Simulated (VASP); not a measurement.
Here is a VASP 6.6.1 calculation.

The input INCAR:

```
SYSTEM = Si16C17
ALGO = Normal
EDIFF = 1E-6
ENCUT = 520
GGA = PE
ISIF = 2
ISMEAR = 0
LASPH = .True.
LCHARG = .True.
LELF = .True.
LREAL = Auto
LVHAR = .True.
LWAVE = .False.
NBANDS = 88
NELM = 60
PREC = Accurate
SIGMA = 0.02
```

The input KPOINTS:

```
Automatic mesh
0
Gamma
  2 2 2
  0.5 0.5 0.5
```

Contents of POSCAR:

```
Si16C17
1.0
    4.3797259441      4.3797259441      4.3797259441
   -4.3797259441      4.3797259441     -4.3797259441
   -4.3797259441     -4.3797259441      4.3797259441
Si C
16 17
Direct
    0.2451957072     -0.0009604482      0.0063518815
    0.2512008774      0.7500865447      0.2612054988
    0.4955566918      0.7427980749      0.0060817732
    0.2348551058      0.4760931452      0.4876246887
    0.5009283750      0.4999047949      0.2507878379
    0.7583417416      0.5154395569      0.0020709058
    0.2576335858      0.2517654105      0.7496348041
    0.5031269144      0.2596205823      0.5008829383
    0.7456283890      0.2474073752      0.2384125202
    0.0047804361      0.2525151149     -0.0073166678
    0.4222812166     -0.0876601652      0.7116170143
    0.7600055443      0.0093665678      0.5090138124
   -0.0021026430     -0.0014530590      0.2483653119
    0.7441599181      0.7610379148      0.7503652151
   -0.0149855267      0.7435401305      0.4936883101
    0.0013411798      0.5035487444      0.7507390969
    0.4990715236      0.2491686726      0.2468058536
    0.5201548063      0.0249140018      0.5210083985
    0.7477524945     -0.0009220897      0.2453220849
    0.4741975928      0.7055883266      0.7417089657
    0.7440784062      0.7520177157      0.4984311868
    0.0026659202      0.7563715270      0.2559023131
    0.5042492449      0.4979278448      0.0031887840
    0.7525061025      0.5098011904      0.7491772412
   -0.0063209434      0.4965671432      0.4935843081
    0.2557133744      0.4999135854      0.2539622374
    0.7748052146      0.2810908755      0.0037190683
    0.0160907328      0.2609236319      0.7491149085
    0.2470318951      0.2384740537      0.4941281778
   -0.0017390358      0.0030714251      0.0024696751
    0.2323308611     -0.0086278229      0.7490349949
    0.2516154011      0.7534203149      0.0108388060
    0.6726321550      0.0895764952     -0.2247535605
```

Potentials or basis: VASP PAW PBE potentials, release 64 (Si, C).

Run with:

```console
$ cat potpaw_PBE.64/Si/POTCAR potpaw_PBE.64/C/POTCAR > POTCAR
$ mpirun -np 1 vasp_std > vasp.out
```

**Question.** What does it give for the band gap on the k mesh?

**Answer.** 1.01 eV.

**Question.** Predict the largest force.

**Answer.** 0.026 eV/Å.

**Question.** What does it give for the pressure?

**Answer.** 4.9 GPa.

Forces on the atoms (eV/Å):
```
Si   0.000  0.003  0.001
Si  -0.008  0.000  0.001
Si   0.002  0.003 -0.004
Si  -0.004  0.005  0.003
Si   0.001  0.002  0.002
Si  -0.003  0.000  0.003
Si   0.000 -0.003 -0.002
Si   0.001 -0.007 -0.004
Si  -0.003  0.003 -0.001
Si  -0.002  0.003  0.001
Si  -0.008 -0.004 -0.004
Si  -0.001 -0.003  0.000
Si   0.001  0.003  0.006
Si   0.001 -0.001  0.001
Si   0.002  0.004  0.002
Si   0.003 -0.004  0.003
C   -0.009 -0.002  0.006
C    0.018 -0.004 -0.010
C   -0.002 -0.003  0.009
C   -0.003  0.000  0.000
C    0.003  0.001  0.004
C    0.011 -0.007 -0.009
C   -0.002  0.001 -0.010
C   -0.002 -0.003  0.005
C   -0.004  0.006  0.008
C    0.004 -0.004 -0.012
C   -0.021  0.006  0.015
C   -0.008  0.000 -0.007
C    0.005 -0.002 -0.005
C    0.007  0.000  0.002
C    0.001  0.003  0.004
C    0.002  0.007  0.000
C    0.016  0.000 -0.007
```

The PBE single point behind this (33 atoms in its input) took 1.9 min (wall time) on one MPI rank of Intel Xeon 6975P-C (Granite Rapids). The host was shared with other jobs.
